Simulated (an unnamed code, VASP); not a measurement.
**Al3InN4: VASP beside the unnamed code**

```
Al In N
1.0
     4.84180    0.00000    0.00000
     0.00000    4.84180    0.00000
     0.00000    0.00000    4.84180
Al In N
3 1 4
Direct
  0.00000 0.50000 0.00000
  0.50000 0.00000 0.00000
  0.00000 0.00000 0.50000
  0.50000 0.50000 0.50000
  0.00000 0.00000 0.00000
  0.50000 0.00000 0.50000
  0.00000 0.50000 0.50000
  0.50000 0.50000 0.00000
```

Alike in both runs: task single point; functional PBE; k mesh 4 × 4 × 4; occupations gaussian, width 0.1 eV; collinear spin.

|  | VASP | unnamed code |
| --- | --- | --- |
| version | VASP 6.6.1 | unnamed code |
| potentials or method | VASP PAW PBE potentials, release 64 (Al, In_d, N) | scalar-relativistic, plane waves, PAW |
| plane-wave cutoff (eV) | 600 | 420 |
| valence electrons in the cell | 42 | 42 |

|  | VASP | unnamed code | unnamed code less VASP |
| --- | --- | --- | --- |
| gap on the k mesh at the Fermi level (eV) | none | none | - |
| net moment per atom (μB) | 0.00 | 0.00 | 0.000 |

A gap of «none» marks a metal or a gap that the smearing closes. With one functional, cell and mesh, what is left measures potentials, basis and numerics. The unnamed code's warnings: seeded moment not kept.

Cost of the runs:

|  | VASP | unnamed code |
| --- | --- | --- |
| wall time | not given | 9 s |
| run on | 1 core | 1 thread |
| processor | Intel Xeon 8259CL | Intel Xeon Platinum 8259CL (Skylake/Cascade Lake) |
| launch command | `mpirun -np 1 vasp_std > vasp.out` | `dft run input.yaml --threads 1 --pin off --max-ram 2560MiB --backend cpu --events-out ev --progress --plain --runs-dir out` |

Each time is that of a single run on a host shared with other jobs, which can slow it. A run may also have computed things that aren't shown. The unnamed code was a development build.
